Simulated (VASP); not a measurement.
# Al4Co (P4/nmm) in VASP: settings compared

The runs below take Al4Co through relaxation of cell and atoms, single point, with PBE, r2SCAN.

Program: VASP 6.6.1. These are calculated values, not measurements. Logs are shortened: lines on timing, memory, paths and dates and some standing lists are left out, and cuts for length are marked.

## Step 1: The cell of the first run

Symmetry: P4/nmm, No. 129, tetragonal system. Conventional cell: a = 4.177 Å, b = 4.177 Å, c = 8.935 Å, α = 90.00°, β = 90.00°, γ = 90.00°. Within 3.4 Å of Al (site symmetry -4m2) lie 4 Co at 2.61 Å and 6 Al at 2.63 to 2.95 Å. Al (site symmetry 4mm) has 12 Al at 2.69 to 2.97 Å and 1 Co at 2.77 Å within 3.6 Å. Al (site symmetry 2mm) has 2 Co at 2.34 Å and 9 Al at 2.63 to 2.95 Å within 3.1 Å. Within 3.1 Å of Co (site symmetry 4mm) lie 9 Al at 2.34 to 2.77 Å.

The cell was generated, and may not be a known phase.

## Step 2: Relaxation of cell and atoms, PBE

Contents of INCAR:

```
PREC     = Accurate       # precision mode
ENCUT    = 600            # plane-wave cutoff, eV
EDIFF    = 1E-6           # SCF threshold, eV
ISMEAR   = 0              # smearing method
SIGMA    = 0.1            # smearing width, eV
LREAL    = F              # projectors in reciprocal space
LASPH    = T              # aspherical terms in the spheres
NELM     = 80             # most SCF steps
ALGO     = Fast           # electronic algorithm
ISIF     = 3              # what is computed and relaxed
LWAVE    = F              # write WAVECAR
LCHARG   = F              # write CHGCAR
GGA      = PE             # functional
IBRION   = 2              # ionic algorithm
NSW      = 100            # ionic steps
EDIFFG   = -0.01          # ionic threshold
```

Contents of KPOINTS:

```
regular mesh
0
Gamma
  8 8 4
```

Contents of POSCAR:

```
Al4Co
1.0
    4.1769447266      0.0000000000      0.0000000000
    0.0000000000      4.1769447266      0.0000000000
    0.0000000000      0.0000000000      8.9354051699
Al Co
8 2
Direct
    0.0000000000      0.0000000000      0.0000000000
    0.5000000000      0.5000000000      0.0000000000
    0.0000000000      0.5000000000      0.4850306943
    0.5000000000      0.0000000000      0.5149693057
    0.0000000000      0.0000000000      0.2946098426
    0.5000000000      0.5000000000      0.2946098426
    0.5000000000      0.5000000000      0.7053901574
    0.0000000000      0.0000000000      0.7053901574
    0.0000000000      0.5000000000      0.1753860674
    0.5000000000      0.0000000000      0.8246139326
```

Potentials or basis: VASP PAW PBE potentials, release 64 (Al, Co).

Run with:

```
$ cat potpaw_PBE.64/Al/POTCAR potpaw_PBE.64/Co/POTCAR > POTCAR
$ mpirun -np 1 vasp_std > vasp.out
```

OUTCAR:

```text
PREC = Accurate
   ENCUT = 600
   EDIFF = 1E-6
   ISMEAR = 0
   LREAL = F
   LASPH = T
   NELM = 80
   ISIF = 3
   GGA = PE
   IBRION = 2
   NSW = 100
   EDIFFG = -0.01

 ion  position               nearest neighbor table
   1  0.000  0.000  0.000-   9 2.61  10 2.61   9 2.61  10 2.61   5 2.63   8 2.63   2 2.95   2 2.95
                             2 2.95   2 2.95
   2  0.500  0.500  0.000-   9 2.61  10 2.61  10 2.61   9 2.61   6 2.63   7 2.63   1 2.95   1 2.95
                             1 2.95   1 2.95
   3  0.000  0.500  0.485-   5 2.69   6 2.69   5 2.69   6 2.69   9 2.77   8 2.87   8 2.87   7 2.87
                             7 2.87   4 2.97   4 2.97   4 2.97   4 2.97
   4  0.500  0.000  0.515-   7 2.69   8 2.69   7 2.69   8 2.69  10 2.77   6 2.87   6 2.87   5 2.87
                             5 2.87   3 2.97   3 2.97   3 2.97   3 2.97
   5  0.000  0.000  0.295-   9 2.34   9 2.34   1 2.63   3 2.69   3 2.69   4 2.87   4 2.87   6 2.95
                             6 2.95   6 2.95   6 2.95
   6  0.500  0.500  0.295-   9 2.34   9 2.34   2 2.63   3 2.69   3 2.69   4 2.87   4 2.87   5 2.95
                             5 2.95   5 2.95   5 2.95
   7  0.500  0.500  0.705-  10 2.34  10 2.34   2 2.63   4 2.69   4 2.69   3 2.87   3 2.87   8 2.95
                             8 2.95   8 2.95   8 2.95
   8  0.000  0.000  0.705-  10 2.34  10 2.34   1 2.63   4 2.69   4 2.69   3 2.87   3 2.87   7 2.95
                             7 2.95   7 2.95   7 2.95
   9  0.000  0.500  0.175-   5 2.34   6 2.34   5 2.34   6 2.34   1 2.61   1 2.61   2 2.61   2 2.61
                             3 2.77
  10  0.500  0.000  0.825-   7 2.34   8 2.34   7 2.34   8 2.34   2 2.61   1 2.61   1 2.61   2 2.61
                             4 2.77

  LATTYP: Found a simple tetragonal cell.
 ALAT       =     4.1769447266
 C/A-ratio  =     2.1392203524

  Lattice vectors:

 A1 = (   4.1769447266,   0.0000000000,   0.0000000000)
 A2 = (   0.0000000000,   4.1769447266,   0.0000000000)
 A3 = (   0.0000000000,   0.0000000000,   8.9354051699)

Analysis of symmetry for initial positions (statically):
=====================================================================
 Subroutine PRICEL returns:
 Original cell was already a primitive cell.

 Routine SETGRP: Setting up the symmetry group for a
 simple tetragonal supercell.

 Subroutine GETGRP returns: Found 16 space group operations
 (whereof  8 operations were pure point group operations)
 out of a pool of 16 trial point group operations.

The static configuration has the point symmetry D_2d.
 The point group associated with its full space group is D_4h.

Analysis of symmetry for dynamics (positions and initial velocities):
=====================================================================
 Subroutine PRICEL returns:
 Original cell was already a primitive cell.

 Routine SETGRP: Setting up the symmetry group for a
[... 153 lines left out ...]
   LRPA    =     F    only Hartree local field effects (RPA)
 conjugate gradient relaxation of ions
 non-spin polarized calculation
 RMM-DIIS sequential band-by-band and
 Gauss-broadening in eV      SIGMA  =   0.10
  energy-cutoff  :      600.00
  volume of cell :      155.89
 maximum number of plane-waves:      5244
 NGX is ok and might be reduce to    36
   NGX = 17   NGY = 17   NGZ = 35

--------------------------------------- Ionic step        1  -------------------------------------------

 number of electron      42.0000002 magnetization

 Free energy of the ion-electron system (eV)
  ---------------------------------------------------
  ext. energy  EPLUGINS =         0.00000000
  ---------------------------------------------------
  free energy    TOTEN  =       -46.31771048 eV

  energy without entropy =      -46.30273581  energy(sigma->0) =      -46.31022315

------------------------ aborting loop because EDIFF is reached ----------------------------------------

  FORCE on cell =-STRESS in cart. coord.  units (eV):
  Direction    XX          YY          ZZ          XY          YZ          ZX
  --------------------------------------------------------------------------------------
  -------------------------------------------------------------------------------------
  Total       -0.1716766     -0.1716766      0.6127468      0.0000000      0.0000000      0.0000000
  in kB       -1.7643712     -1.7643712      6.2973807      0.0000000      0.0000000      0.0000000
  external PRESSURE =       0.9228794 kB  Pullay stress =       0.0000000 kB
[... 113 lines left out ...]
  FREE ENERGIE OF THE ION-ELECTRON SYSTEM (eV)
  ---------------------------------------------------
  free  energy   TOTEN  =       -46.3194899970 eV

  energy  without entropy=      -46.3056004219  energy(sigma->0) =      -46.31254521

[... ionic steps 4 to 8 ...]

--------------------------------------- Ionic step        9  -------------------------------------------

 number of electron      42.0000008 magnetization

------------------------ aborting loop because EDIFF is reached ----------------------------------------
[... 83 lines left out ...]
--------------------------------------- Ionic step       11  -------------------------------------------

 number of electron      42.0000005 magnetization

 Free energy of the ion-electron system (eV)
  ---------------------------------------------------
  ext. energy  EPLUGINS =         0.00000000
  ---------------------------------------------------
  free energy    TOTEN  =       -46.32003672 eV

  energy without entropy =      -46.30585424  energy(sigma->0) =      -46.31294548

 E-fermi :   7.7670     XC(G=0): -10.4781

 val. band max:        7.7476561257   @ k =   0.3750   0.0000   0.2500
 cond. band min:       7.7872269459   @ k =   0.0000   0.0000   0.0000
 fundamental gap:      0.0395708203
 Fermi energy:         7.7669776912

 k-point     1 :       0.0000    0.0000    0.0000
  band No.  band energies     occupation
      1      -3.0365      2.00000
      2      -0.9799      2.00000
      3      -0.5170      2.00000
      4       3.7683      2.00000
      5       3.8832      2.00000
      6       4.4549      2.00000
[... 709 lines left out ...]
     26       9.7991      0.00000
     27      10.2283      0.00000

 [... further k-points ...]

------------------------ aborting loop because EDIFF is reached ----------------------------------------

  FORCE on cell =-STRESS in cart. coord.  units (eV):
  Direction    XX          YY          ZZ          XY          YZ          ZX
  --------------------------------------------------------------------------------------
  -------------------------------------------------------------------------------------
  Total       -0.0313768     -0.0313768      0.0563751      0.0000000      0.0000000      0.0000000
  in kB       -0.3223257     -0.3223257      0.5791262      0.0000000      0.0000000      0.0000000
  external PRESSURE =      -0.0218417 kB  Pullay stress =       0.0000000 kB
[... 25 lines left out ...]
  FREE ENERGIE OF THE ION-ELECTRON SYSTEM (eV)
  ---------------------------------------------------
  free  energy   TOTEN  =       -46.3200367192 eV

  energy  without entropy=      -46.3058542354  energy(sigma->0) =      -46.31294548

 reached required accuracy - stopping structural energy minimisation
```

It took 8 min on 1 thread of Intel Xeon 6975P-C (Granite Rapids), shared host; peak memory 0.45 GiB.

What came out:

- Free energy: -46.3200 eV
- Relaxed volume: 15.60 Å³/atom
- Relaxed cell: a = 4.168 Å, b = 4.168 Å, c = 8.978 Å, α = 90.00°, β = 90.00°, γ = 90.00°
- Space group after relaxing (to 0.1 Å): P4/nmm (No. 129)
- Energy gained by relaxing: 0.2 meV/atom
- Ionic steps: 11
- Pressure after relaxing: 0.0 GPa
- Largest force after relaxing: 0.005 eV/Å
- Band gap on the k mesh: zero (bands 21 and 22 overlap by 2.12 eV)

Forces on the atoms (eV/Å):
```
Al   0.000  0.000  0.000
Al   0.000  0.000  0.000
Al   0.000  0.000  0.000
Al   0.000  0.000  0.000
Al   0.000  0.000 -0.001
Al   0.000  0.000 -0.001
Al   0.000  0.000  0.001
Al   0.000  0.000  0.001
Co   0.000  0.000 -0.005
Co   0.000  0.000  0.005
```

Stress tensor (GPa, compression positive):
```
-0.03  0.00  0.00
 0.00 -0.03  0.00
 0.00  0.00  0.06
```

Step by step:
```tsv
step	energy change (eV)	largest force (eV/Å)	pressure (GPa)	volume (Å³)
1	0.0000	0.0413	0.09	155.89
2	-0.0016	0.0274	-0.03	156.10
3	-0.0018	0.0347	-0.17	156.32
4	-0.0019	0.0321	-0.17	156.24
5	-0.0021	0.0311	0.04	155.88
6	-0.0022	0.0238	0.07	155.96
7	-0.0022	0.0216	0.03	155.99
8	-0.0022	0.0230	0.00	155.98
9	-0.0022	0.0237	0.00	155.97
10	-0.0023	0.0143	0.01	155.97
11	-0.0023	0.0048	0.00	155.96
```

Final structure:
```
Al Co
1.0
     4.16792    0.00000    0.00000
     0.00000    4.16792    0.00000
     0.00000    0.00000    8.97812
Al Co
8 2
Cartesian
  0.0000 0.0000 0.0000
  2.0840 2.0840 0.0000
  0.0000 2.0840 4.3547
  2.0840 0.0000 4.6234
  0.0000 4.1679 2.6396
  2.0840 2.0840 2.6396
  2.0840 2.0840 6.3385
  0.0000 0.0000 6.3385
  0.0000 2.0840 1.5756
  2.0840 0.0000 7.4025
```

Caveat: the run has no spin polarisation.

## Step 3: Single point, r2SCAN

Contents of POSCAR:

```
Al4Co
1.0
    4.1692517014      0.0000000000      0.0000000000
    0.0000000000      4.1692517014      0.0000000000
    0.0000000000      0.0000000000      8.9820333327
Al Co
8 2
Direct
    0.0000000000      0.0000000000      0.0000000000
    0.5000000000      0.5000000000      0.0000000000
    0.0000000000      0.5000000000      0.4847329479
    0.5000000000      0.0000000000      0.5152670521
    0.0000000000      0.0000000000      0.2939222802
    0.5000000000      0.5000000000      0.2939222802
    0.5000000000      0.5000000000      0.7060777198
    0.0000000000      0.0000000000      0.7060777198
    0.0000000000      0.5000000000      0.1756996739
    0.5000000000      0.0000000000      0.8243003261
```

Contents of INCAR.step1:

```
  ALGO = Normal
  EDIFF = 1E-4
  ENCUT = 520
  GGA = PE
  ISMEAR = 0
  LASPH = True
  LCHARG = False
  LREAL = False
  LWAVE = True
  NBANDS = 32
  NELM = 60
  PREC = Accurate
  SIGMA = 0.1
```

Contents of INCAR.step2:

```
  ALGO = Normal
  EDIFF = 1E-6
  ENCUT = 520
  ISIF = 2
  ISMEAR = 0
  ISTART = 1
  LASPH = True
  LCHARG = False
  LMIXTAU = True
  LREAL = False
  LWAVE = False
  METAGGA = R2SCAN
  NBANDS = 32
  NELM = 60
  PREC = Accurate
  SIGMA = 0.1
```

Contents of KPOINTS:

```
k-points
0
Gamma
  8 8 4
```

Potentials or basis: VASP PAW PBE potentials, release 64 (Al, Co).

Run with:

```
$ cat potpaw_PBE.64/Al/POTCAR potpaw_PBE.64/Co/POTCAR > POTCAR
$ cp INCAR.step1 INCAR
$ mpirun -np 1 vasp_std > vasp.out
$ cp INCAR.step2 INCAR
$ mpirun -np 1 vasp_std > vasp.out
```

It took 18 min on 1 thread of Intel Xeon 8259CL, shared host; peak memory 0.39 GiB.

It converged, with:

- Free energy: -82.3293 eV
- Pressure: -3.2 GPa
- Largest force: 0.139 eV/Å
- Band gap on the k mesh: zero (bands 21 and 22 overlap by 2.21 eV)

Forces on the atoms (eV/Å):
```
Al   0.000  0.000  0.000
Al   0.000  0.000  0.000
Al   0.000  0.000 -0.094
Al   0.000  0.000  0.094
Al   0.000  0.000 -0.030
Al   0.000  0.000 -0.030
Al   0.000  0.000  0.030
Al   0.000  0.000  0.030
Co   0.000  0.000  0.139
Co   0.000  0.000 -0.139
```

Stress tensor (GPa, compression positive):
```
-3.12  0.00  0.00
 0.00 -3.12  0.00
 0.00  0.00 -3.23
```

Levels at points of the mesh, in eV from the Fermi level:
```tsv
k point	band 18	band 19	band 20	band 21	band 22	band 23	band 24	band 25
(0.00, 0.00, 0.00)	-1.29	0.00	0.02	0.02	0.18	0.18	1.38	2.00
(0.50, 0.00, 0.00)	-0.96	-0.30	-0.30	0.04	0.04	1.09	1.09	1.77
(0.50, 0.50, 0.00)	-1.60	-1.46	-1.46	-0.85	-0.85	0.70	0.70	1.93
(0.00, 0.00, 0.50)	-1.05	-0.98	-0.98	1.00	1.40	1.87	1.87	1.91
(0.50, 0.00, 0.50)	-1.07	-0.50	-0.50	0.53	0.53	1.15	1.15	2.76
(0.50, 0.50, 0.50)	-1.60	-1.48	-1.48	-1.21	-1.21	0.42	0.42	1.09
```

Caveat: the cell stands under tension; the PAW data sets were made with another functional, which shifts forces and pressure a little; the run has no spin polarisation.

The gap in the log of VASP goes by the Fermi energy; the results here count the filled bands.